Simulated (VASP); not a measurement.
CaBiOF: single point with PBE

CaBiOF:

```
CELL_PARAMETERS angstrom
2.71378 2.69551 -0.01335
2.72914 -2.71087 0.00173
0.02948 0.03823 -13.67704
ATOMIC_POSITIONS crystal
O 0.25329 0.21551 0.98338
O 0.81121 0.76385 0.98263
Bi 0.28111 0.77619 0.89005
Bi 0.79449 0.20391 0.10506
F 0.06982 0.23150 0.50646
F 0.62096 0.77465 0.49929
Ca 0.02573 0.66902 0.61734
Ca 0.63025 0.16474 0.38626
```

```
Program             : VASP 6.6.1
Task                : single point
Functional          : PBE
Potentials or basis : VASP PAW PBE potentials, release 64 (O, Bi_d, F, Ca_sv)
Cutoff              : 520 eV
k mesh              : 4 × 4 × 1
Occupations         : methfessel-paxton, width 0.15 eV
Spin                : no spin polarisation
```

```json
{
 "Pressure": "-2.2 GPa",
 "Largest force": "1.971 eV/Å",
 "Band gap on the k mesh": "0.24 eV (least direct gap 0.29 eV)"
}
```

Forces on the atoms (eV/Å):
```
O    1.725 -0.478 -0.826
O   -1.445 -0.534 -0.572
Bi  -0.287  0.835 -0.343
Bi   0.030  0.160  1.554
F    0.433  0.200  0.299
F   -1.111  0.264  0.051
Ca   0.369 -0.048  0.595
Ca   0.287 -0.398 -0.757
```

Stress tensor (GPa, compression positive):
```
 1.42 -0.26 -0.41
-0.26 -0.08  0.26
-0.41  0.26 -7.80
```

Levels at points of the mesh, in eV from the valence-band top:
| k point | band 35 | band 36 | band 37 | band 38 | band 39 | band 40 | band 41 | band 42 |
| --- | --- | --- | --- | --- | --- | --- | --- | --- |
| (0.00, 0.00, 0.00) | -2.41 | -2.07 | -1.89 | -0.85 | 0.36 | 0.93 | 1.57 | 1.96 |
| (0.50, 0.00, 0.00) | -3.29 | -2.94 | -0.92 | 0.00 | 0.33 | 0.90 | 1.00 | 1.77 |
| (0.00, 0.50, 0.00) | -3.29 | -2.95 | -0.92 | -0.04 | 0.33 | 0.85 | 0.97 | 1.65 |
| (0.50, 0.50, 0.00) | -1.88 | -1.42 | -0.79 | -0.73 | 0.74 | 1.02 | 1.27 | 1.46 |

Wall time 6.8 min on 1 thread of Intel(R) Xeon(R) Platinum 8259CL CPU @ 2.50GHz (Skylake/Cascade Lake) (shared host), peak memory 0.35 GiB.

Caveat: the k points lie up to 0.46 Å⁻¹ apart; spin-orbit coupling is left out, which moves the levels of the heavy elements; an odd mesh through Γ misses points on the zone boundary, where band edges can lie; forces of over 1 eV/Å act on the atoms, so gaps and moduli don't describe the material at rest.
